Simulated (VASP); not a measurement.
# ZrB in VASP: a series of runs

Aim: see how the results for ZrB move with the level of theory and the settings. Levels: BLYP+D4, revPBE+D4, RPBE+D4. Tasks: single point.

All numbers are computed with VASP 6.6.1; they aren't measurements. Logs are shortened: lines on timing, memory, paths and dates and some standing lists are left out, and cuts for length are marked.

## 1. The cell of the first run

The typed cell holds 2 atoms: a = 3.177 Å, b = 3.181 Å, c = 2.703 Å, α = 90.00°, β = 90.00°, γ = 90.00°.

## 2. Single point, BLYP+D4

Contents of INCAR:

```
AGGAC    = 1.0          
AGGAX    = 1.0          
ALDAC    = 0.0          
ALDAX    = 1.0          
ALGO     = Normal         # electronic algorithm
EDIFF    = 1E-6           # SCF threshold, eV
ENCUT    = 500            # plane-wave cutoff, eV
GGA      = B5             # functional
GGA_COMPAT= F            
ISIF     = 2              # what is computed and relaxed
ISMEAR   = -1             # smearing method
IVDW     = 13             # dispersion correction
LASPH    = T              # aspherical terms in the spheres
LCHARG   = F              # write CHGCAR
LREAL    = F              # projectors in reciprocal space
LWAVE    = F              # write WAVECAR
NBANDS   = 14             # bands
NELM     = 120            # most SCF steps
PREC     = Accurate       # precision mode
SIGMA    = 0.05           # smearing width, eV
VDW_A1   = 0.44488865   
VDW_A2   = 4.0933009    
VDW_S6   = 1.0          
VDW_S8   = 2.34076671
```

Contents of KPOINTS:

```
k-points
0
Gamma
  8 8 9
```

Contents of POSCAR:

```
ZrB
1.0
    3.1770237615      0.0000000000      0.0000000000
    0.0000000000      3.1807655608      0.0000000000
    0.0000000000      0.0000000000      2.7031478944
Zr B
1 1
Direct
    0.0000000000      0.5000000000      0.2057539956
    0.5000000000      0.0000000000      0.7057330644
```

Potentials or basis: VASP PAW PBE potentials, release 64 (Zr_sv, B).

On the command line:

```sh
$ cat potpaw_PBE.64/Zr_sv/POTCAR potpaw_PBE.64/B/POTCAR > POTCAR
$ mpirun -np 1 vasp_std > vasp.out
```

OUTCAR:

```text
EDIFF = 1E-6
   ENCUT = 500
   GGA = B5
   ISIF = 2
   ISMEAR = -1
   IVDW = 13
   LASPH = T
   LREAL = F
   NELM = 120
   PREC = Accurate

 ion  position               nearest neighbor table
   1  0.000  0.500  0.206-   2 2.62   2 2.62   2 2.62   2 2.62   2 2.62   2 2.62   2 2.62   2 2.62

   2  0.500  0.000  0.706-   1 2.62   1 2.62   1 2.62   1 2.62   1 2.62   1 2.62   1 2.62   1 2.62

  LATTYP: Found a simple orthorhombic cell.
 ALAT       =     2.7031478944
 B/A-ratio  =     1.1753051944
 C/A-ratio  =     1.1766894321

  Lattice vectors:

 A1 = (   0.0000000000,   0.0000000000,   2.7031478944)
 A2 = (   3.1770237615,   0.0000000000,   0.0000000000)
 A3 = (   0.0000000000,   3.1807655608,   0.0000000000)

Analysis of symmetry for initial positions (statically):
=====================================================================
 Subroutine PRICEL returns:
 Original cell was already a primitive cell.

 Routine SETGRP: Setting up the symmetry group for a
 simple orthorhombic supercell.

 Subroutine GETGRP returns: Found  4 space group operations
 (whereof  4 operations were pure point group operations)
 out of a pool of  8 trial point group operations.

The static configuration has the point symmetry C_2v.

Analysis of symmetry for dynamics (positions and initial velocities):
=====================================================================
 Subroutine PRICEL returns:
 Original cell was already a primitive cell.

 Routine SETGRP: Setting up the symmetry group for a
 simple orthorhombic supercell.

 Subroutine GETGRP returns: Found  4 space group operations
 (whereof  4 operations were pure point group operations)
 out of a pool of  8 trial point group operations.

The dynamic configuration has the point symmetry C_2v.

 Subroutine INISYM returns: Found  4 space group operations
 (whereof  4 operations are pure point group operations),
 and found     1 'primitive' translations

----------------------------------------------------------------------------------------

                                     Primitive cell

  volume of cell :      27.3163

  direct lattice vectors                    reciprocal lattice vectors
     3.177023762  0.000000000  0.000000000     0.314760000  0.000000000  0.000000000
     0.000000000  3.180765561  0.000000000     0.000000000  0.314389722  0.000000000
     0.000000000  0.000000000  2.703147894     0.000000000  0.000000000  0.369939063

  length of vectors
     3.177023762  3.180765561  2.703147894     0.314760000  0.314389722  0.369939063

  position of ions in fractional coordinates (direct lattice)
     0.000000000  0.500000000  0.205753996
     0.500000000  0.000000000  0.705733064

  ion indices of the primitive-cell ions
   primitive index   ion index
                 1           1
                 2           2

----------------------------------------------------------------------------------------

 KPOINTS: k-points

Automatic generation of k-mesh.
 Grid dimensions read from file:
 generate k-points for:    8    8    9

 Generating k-lattice:

  Cartesian coordinates                     Fractional coordinates (reciprocal lattice)
     0.039345000  0.000000000  0.000000000     0.125000000  0.000000000  0.000000000
     0.000000000  0.039298715  0.000000000     0.000000000  0.125000000  0.000000000
     0.000000000  0.000000000  0.041104340     0.000000000  0.000000000  0.111111111

  Length of vectors
     0.039345000  0.039298715  0.041104340

  Shift w.r.t. Gamma in fractional coordinates (k-lattice)
     0.000000000  0.000000000  0.000000000

 Subroutine IBZKPT returns following result:
 ===========================================

 Found    125 irreducible k-points:

 Following reciprocal coordinates:
            Coordinates               Weight
  0.000000  0.000000  0.000000      1.000000
  0.125000  0.000000  0.000000      2.000000
  0.250000  0.000000  0.000000      2.000000
  0.375000  0.000000  0.000000      2.000000
  0.500000  0.000000  0.000000      1.000000
  0.000000  0.125000  0.000000      2.000000
[... 16 lines left out ...]
  0.250000  0.500000  0.000000      2.000000
  0.375000  0.500000  0.000000      2.000000
 [... further k-points ...]
   k-points           NKPTS =    125   k-points in BZ     NKDIM =    125   number of bands    NBANDS=     14
   number of dos      NEDOS =    301   number of ions     NIONS =      2
   total plane-waves  NPLWV =  11520
   dimension x,y,z NGX =    24 NGY =   24 NGZ =   20
   dimension x,y,z NGXF=    48 NGYF=   48 NGZF=   40
   ions per type =               1   1
   NGX,Y,Z   is equivalent  to a cutoff of  12.56, 12.54, 12.30 a.u.
   NGXF,Y,Z  is equivalent  to a cutoff of  25.12, 25.09, 24.60 a.u.
 SYSTEM =  unknown system
   PREC   = accura    normal or accurate (medium, high low for compatibility)
   ISTART =      0    job   : 0-new  1-cont  2-samecut
   ICHARG =      2    charge: 1-file 2-atom 10-const
   ISPIN  =      1    spin polarized calculation?
   LNONCOLLINEAR =      F non collinear calculations
   LSORBIT =      F    spin-orbit coupling
   LASPH  =      T    aspherical Exc in radial PAW
   ENCUT  =  500.0 eV  36.75 Ry    6.06 a.u.   5.79  5.80  4.93*2*pi/ulx,y,z
   NELM   =    120;   NELMIN=  2; NELMDL= -5     # of ELM steps
   EDIFF  = 0.1E-05   stopping-criterion for ELM
   LREAL  =      F    real-space projection
   EDIFFG = 0.1E-04   stopping-criterion for IOM
   NSW    =      0    number of steps for IOM
   IBRION =     -1    ionic relax: 0-MD 1-quasi-New 2-CG
   NFREE  =      0    steps in history (QN), initial steepest desc. (CG)
   ISIF   =      2    stress and relaxation
   ISYM   =      2    0-nonsym 1-usesym 2-fastsym
   POTIM  = 0.5000    time-step for ionic-motion
   TEBEG  =    0.0;   TEEND  =   0.0 temperature during run
   PSTRESS=    0.0 pullay stress
   NELECT =      15.0000    total number of electrons
   NUPDOWN=      -1.0000    fix difference up-down
   EMIN   =  10.00;   EMAX   =-10.00  energy-range for DOS
   EFERMI =   0.00;   METHOD = LEGACY
   ISMEAR =    -1;   SIGMA  =   0.05  broadening in eV -4-tet -1-fermi 0-gaus
   EFERMI_NEDOS =   21; number of points for ismear=-14 and -15
   IALGO  =     38    algorithm
   IMIX   =      4    mixing-type and parameters
     AMIX     =   0.40;   BMIX     =  1.00
     AMIX_MAG =   1.60;   BMIX_MAG =  1.00
  volume/ion in A,a.u.               =      13.66        92.17
  Fermi-wavevector in a.u.,A,eV,Ry     =   1.340596  2.533359 24.452361  1.797198
  Thomas-Fermi vector in A             =   2.468896
   LORBIT       =      0    0 simple, 1 ext, 2 COOP (PROOUT), +10 PAW based schemes
   GGA     = B5    functional components
   LHFCALC =     F    Hartree Fock is set to
   AEXX    =    0.0000 exact exchange contribution
   IVDW    =    13    specifies the selected vdW correction
   LEPSILON=     F    determine dielectric tensor
   LRPA    =     F    only Hartree local field effects (RPA)
 non-spin polarized calculation
  energy-cutoff  :      500.00
  volume of cell :       27.32
 maximum number of plane-waves:       712
 NGX is ok and might be reduce to    24

 number of electron      15.0000000 magnetization

 Free energy of the ion-electron system (eV)
  ---------------------------------------------------
  ext. energy  EPLUGINS =         0.00000000
  ---------------------------------------------------
  free energy    TOTEN  =       -13.15191438 eV

  energy without entropy =      -13.14086202  energy(sigma->0) =      -13.14638820

 E-fermi :   9.9242     XC(G=0): -11.2519

 val. band max:        9.9240956522   @ k =   0.2500   0.0000   0.3333
 cond. band min:       9.9379777759   @ k =   0.5000   0.3750   0.3333
 fundamental gap:      0.0138821237
 Fermi energy:         9.9241853297

 k-point     1 :       0.0000    0.0000    0.0000
  band No.  band energies     occupation
      1     -38.5585      2.00000
      2     -16.4558      2.00000
      3     -16.4534      2.00000
      4     -15.5787      2.00000
      5       0.4560      2.00000
      6       8.1193      2.00000
      7       8.1748      2.00000
      8      11.6032      0.00000
      9      11.6204      0.00000
     10      13.5224      0.00000
     11      14.6482      0.00000
     12      15.4853      0.00000
     13      15.4925      0.00000
     14      20.0988      0.00000

 k-point     2 :       0.1250    0.0000    0.0000
  band No.  band energies     occupation
      1     -38.5501      2.00000
      2     -16.5533      2.00000
      3     -16.4458      2.00000
      4     -15.5718      2.00000
      5       0.7329      2.00000
      6       7.9823      2.00000
      7       8.2218      2.00000
      8      10.7213      0.00000
      9      11.6255      0.00000
     10      13.8151      0.00000
     11      14.5977      0.00000
     12      15.5210      0.00000
     13      16.3792      0.00000
     14      20.5226      0.00000

 k-point     3 :       0.2500    0.0000    0.0000
  band No.  band energies     occupation
      1     -38.5297      2.00000
      2     -16.7874      2.00000
      3     -16.4214      2.00000
      4     -15.5553      2.00000
      5       1.4926      2.00000
      6       7.1522      2.00000
      7       8.4286      2.00000
      8       9.5821      1.99787
      9      12.3126      0.00000
     10      12.8640      0.00000
     11      15.6087      0.00000
     12      16.3121      0.00000
     13      17.5049      0.00000
     14      20.6577      0.00000

 k-point     4 :       0.3750    0.0000    0.0000
  band No.  band energies     occupation
      1     -38.5092      2.00000
      2     -17.0123      2.00000
      3     -16.3970      2.00000
      4     -15.5387      2.00000
      5       2.5611      2.00000
      6       5.8252      2.00000
      7       8.6522      2.00000
      8       8.8156      2.00000
      9      12.2235      0.00000
     10      13.8457      0.00000
     11      15.6992      0.00000
     12      17.9586      0.00000
     13      18.4087      0.00000
     14      19.4786      0.00000

 k-point     5 :       0.5000    0.0000    0.0000
  band No.  band energies     occupation
      1     -38.5007      2.00000
      2     -17.1030      2.00000
      3     -16.3868      2.00000
      4     -15.5318      2.00000
      5       3.3864      2.00000
      6       4.8793      2.00000
      7       8.5488      2.00000
      8       8.7505      2.00000
      9      11.9991      0.00000
     10      14.9412      0.00000
     11      15.7375      0.00000
[... 276 lines left out ...]
 k-point    22 :       0.1250    0.5000    0.0000
  band No.  band energies     occupation
      1     -38.4933      2.00000
      2     -17.0833      2.00000
      3     -16.4780      2.00000
      4     -15.5262      2.00000
      5       3.2148      2.00000
      6       5.2372      2.00000
      7       8.4926      2.00000
      8       8.8708      2.00000
      9      12.1681      0.00000
     10      14.9368      0.00000
     11      15.4364      0.00000
     12      18.0107      0.00000
     13      18.3876      0.00000
     14      20.0659      0.00000

 k-point    23 :       0.2500    0.5000    0.0000
  band No.  band energies     occupation
      1     -38.4736      2.00000
      2     -17.0439      2.00000
      3     -16.6961      2.00000
      4     -15.5114      2.00000
      5       2.8278      2.00000
      6       6.1786      2.00000
      7       8.3630      2.00000
      8       9.1232      2.00000
      9      12.6648      0.00000
     10      14.7941      0.00000
     11      15.0301      0.00000
     12      17.3827      0.00000
     13      17.5068      0.00000
     14      19.9601      0.00000

 k-point    24 :       0.3750    0.5000    0.0000
  band No.  band energies     occupation
      1     -38.4538      2.00000
      2     -17.0039      2.00000
      3     -16.9065      2.00000
      4     -15.4965      2.00000
      5       2.4550      2.00000
      6       7.3679      2.00000
      7       8.2855      2.00000
      8       9.1193      2.00000
      9      13.4285      0.00000
     10      14.2467      0.00000
     11      15.2786      0.00000
     12      16.1620      0.00000
     13      17.1432      0.00000
     14      19.1578      0.00000

 [... further k-points ...]

------------------------ aborting loop because EDIFF is reached ----------------------------------------

  DFT-D4 for vdW energy calculation

  Edisp (eV):   -1.04583

  FORCE on cell =-STRESS in cart. coord.  units (eV):
  Direction    XX          YY          ZZ          XY          YZ          ZX
  --------------------------------------------------------------------------------------
  -------------------------------------------------------------------------------------
  Total       0.04944     0.04737     0.06007     0.00000     0.00000     0.00000
  in kB       2.90007     2.77861     3.52355     0.00000     0.00000     0.00000
  external pressure =        3.07 kB  Pullay stress =        0.00 kB

 VOLUME and BASIS-vectors are now :
 -----------------------------------------------------------------------------
  energy-cutoff  :      500.00
  volume of cell :       27.32
      direct lattice vectors                 reciprocal lattice vectors
     3.177023762  0.000000000  0.000000000     0.314760000  0.000000000  0.000000000
     0.000000000  3.180765561  0.000000000     0.000000000  0.314389722  0.000000000
     0.000000000  0.000000000  2.703147894     0.000000000  0.000000000  0.369939063

 POSITION                                       TOTAL-FORCE (eV/Angst)
 -----------------------------------------------------------------------------------
      0.00000      1.59038      0.55618         0.000000      0.000000     -0.000032
      1.58851      0.00000      1.90770         0.000000      0.000000      0.000032
 -----------------------------------------------------------------------------------
    total drift:                                0.000000      0.000000      0.000179

  FREE ENERGIE OF THE ION-ELECTRON SYSTEM (eV)
  ---------------------------------------------------
  free  energy   TOTEN  =       -14.1977487175 eV

  energy  without entropy=      -14.1866963509  energy(sigma->0) =      -14.19222253
```

Run time: 35 s. Hardware: 1 thread of Intel Xeon 8481C, shared host; peak memory 0.17 GiB.

Results:

```yaml
Free_energy: -14.1977 eV
Pressure: 0.3 GPa
Band_gap_on_the_k_mesh: zero (an odd number of electrons rules out a gap without spin polarisation)
Dispersion_energy_per_atom: -0.523 eV
```

Levels at points of the mesh, in eV from the Fermi level:
```tsv
k point	band 5	band 6	band 7	band 8	band 9	band 10	band 11	band 12
(0.00, 0.00, 0.00)	-9.47	-1.80	-1.75	1.68	1.70	3.60	4.72	5.56
(0.50, 0.00, 0.00)	-6.54	-5.04	-1.38	-1.17	2.07	5.02	5.81	8.69
(0.00, 0.50, 0.00)	-6.55	-5.05	-1.36	-1.18	2.07	4.99	5.82	8.71
(0.50, 0.50, 0.00)	-7.62	-1.66	-1.65	-1.24	4.12	4.12	5.44	5.56
```

Caveat: the PAW data sets were made with another functional, which shifts forces and pressure a little; an odd number of electrons without spin polarisation forces a metal; a magnetic or distorted state may lie lower.

## 3. Single point, revPBE+D4

This run uses another cell than the first one, of 13.33 Å³/atom.

Contents of INCAR:

```
SYSTEM = ZrB
  PREC = Accurate
  ENCUT = 500
  EDIFF = 1E-6
  ISMEAR = -1
  SIGMA = 0.05
  LREAL = .False.
  LASPH = .True.
  NELM = 120
  ALGO = Normal
  ISIF = 2
  LWAVE = .False.
  LCHARG = .False.
  GGA = RE
  IVDW = 13
  NBANDS = 14
  GGA_COMPAT = .False.
```

Contents of KPOINTS:

```
Automatic mesh
0
Gamma
  8 8 9
  0 0 0
```

Contents of POSCAR:

```
ZrB
1.0
    3.1459136195      0.0000000000      0.0000000000
    0.0000000000      3.1561231834      0.0000000000
    0.0000000000      0.0000000000      2.6859968749
Zr B
1 1
Direct
    0.0000000000      0.5000000000      0.2057908400
    0.5000000000      0.0000000000      0.7056962200
```

Potentials or basis: VASP PAW PBE potentials, release 64 (Zr_sv, B).

On the command line:

```sh
$ cat potpaw_PBE.64/Zr_sv/POTCAR potpaw_PBE.64/B/POTCAR > POTCAR
$ mpirun -np 1 vasp_std > vasp.out
```

Run time: 20 s. Hardware: 1 thread of Intel Xeon 8481C, shared host; peak memory 0.17 GiB.

The run converged. Its results:

- Free energy: -15.4876 eV
- Pressure: 0.1 GPa
- Band gap on the k mesh: zero (an odd number of electrons rules out a gap without spin polarisation)
- Dispersion energy per atom: -0.485 eV

Stress tensor (GPa, compression positive):
```
 0.01  0.00  0.00
 0.00 -0.02  0.00
 0.00  0.00  0.26
```

Levels at points of the mesh, in eV from the Fermi level:
```
           k point  band 6  band 7  band 8  band 9  band 10  band 11
(0.00, 0.00, 0.00)   -1.96   -1.88    1.74    1.79     3.79     4.86
(0.50, 0.00, 0.00)   -5.31   -1.42   -1.20    2.11     5.34     6.07
(0.00, 0.50, 0.00)   -5.31   -1.37   -1.21    2.11     5.26     6.08
(0.50, 0.50, 0.00)   -1.80   -1.78   -1.27    4.21     4.23     5.65
```

Caveat: the PAW data sets were made with another functional, which shifts forces and pressure a little; an odd number of electrons without spin polarisation forces a metal; a magnetic or distorted state may lie lower.

## 4. Single point, RPBE+D4

This run uses another cell than the first one, of 13.34 Å³/atom.

Contents of INCAR:

```
ALGO = Normal
EDIFF = 1E-6
ENCUT = 500
GGA = RP
GGA_COMPAT = F
ISIF = 2
ISMEAR = -1
IVDW = 13
LASPH = T
LCHARG = F
LREAL = F
LWAVE = F
NBANDS = 14
NELM = 120
PREC = Accurate
SIGMA = 0.05
```

Contents of KPOINTS:

```
k-points
0
Gamma
  8 8 9
```

Contents of POSCAR:

```
ZrB
1.0
    3.1477282673      0.0000000000      0.0000000000
    0.0000000000      3.1556501152      0.0000000000
    0.0000000000      0.0000000000      2.6868693595
Zr B
1 1
Direct
    0.0000000000      0.5000000000      0.2057477778
    0.5000000000      0.0000000000      0.7057392822
```

On the command line:

```sh
$ cat potpaw_PBE.64/Zr_sv/POTCAR potpaw_PBE.64/B/POTCAR > POTCAR
$ mpirun -np 1 vasp_std > vasp.out
```

Wall time 22 s (1 thread of Intel Xeon 8481C, shared host); peak memory 0.17 GiB.

It converged, with:

```yaml
Free_energy: -15.4683 eV
Pressure: 0.1 GPa
Band_gap_on_the_k_mesh: zero (an odd number of electrons rules out a gap without spin polarisation)
Dispersion_energy_per_atom: -0.558 eV
```

Stress tensor (GPa, compression positive):
```
-0.04  0.00  0.00
 0.00 -0.06  0.00
 0.00  0.00  0.25
```

Levels at points of the mesh, in eV from the Fermi level:
```
           k point  band 5  band 6  band 7  band 8  band 9  band 10  band 11  band 12
(0.00, 0.00, 0.00)   -9.77   -1.95   -1.88    1.75    1.78     3.79     4.86     5.79
(0.50, 0.00, 0.00)   -6.67   -5.31   -1.41   -1.20    2.11     5.33     6.06     8.40
(0.00, 0.50, 0.00)   -6.69   -5.31   -1.37   -1.21    2.11     5.26     6.07     8.43
(0.50, 0.50, 0.00)   -7.83   -1.80   -1.78   -1.27    4.21     4.23     5.65     5.88
```

Caveat: the PAW data sets were made with another functional, which shifts forces and pressure a little; an odd number of electrons without spin polarisation forces a metal; a magnetic or distorted state may lie lower.

## 5. Summary

```csv
level,cell,gap on the mesh (eV),pressure (GPa)
BLYP+D4,"a = 3.177, b = 3.181, c = 2.703 Å, 2 atoms",none,0.3
revPBE+D4,"a = 3.146, b = 3.156, c = 2.686 Å, 2 atoms",none,0.1
RPBE+D4,"a = 3.148, b = 3.156, c = 2.687 Å, 2 atoms",none,0.1
```

Alike in all rows: task single point; potentials or basis VASP PAW PBE potentials, release 64 (Zr_sv, B); no spin polarisation; k mesh 8 × 8 × 9; cutoff (eV) 500; smearing fermi-dirac 0.05 eV.

Caveats: the PAW data sets were made with another functional, which shifts forces and pressure a little; an odd number of electrons without spin polarisation forces a metal; a magnetic or distorted state may lie lower.

Absolute energies hang on the potentials; compare differences alone.

The gap in the log of VASP goes by the Fermi energy; the results here count the filled bands.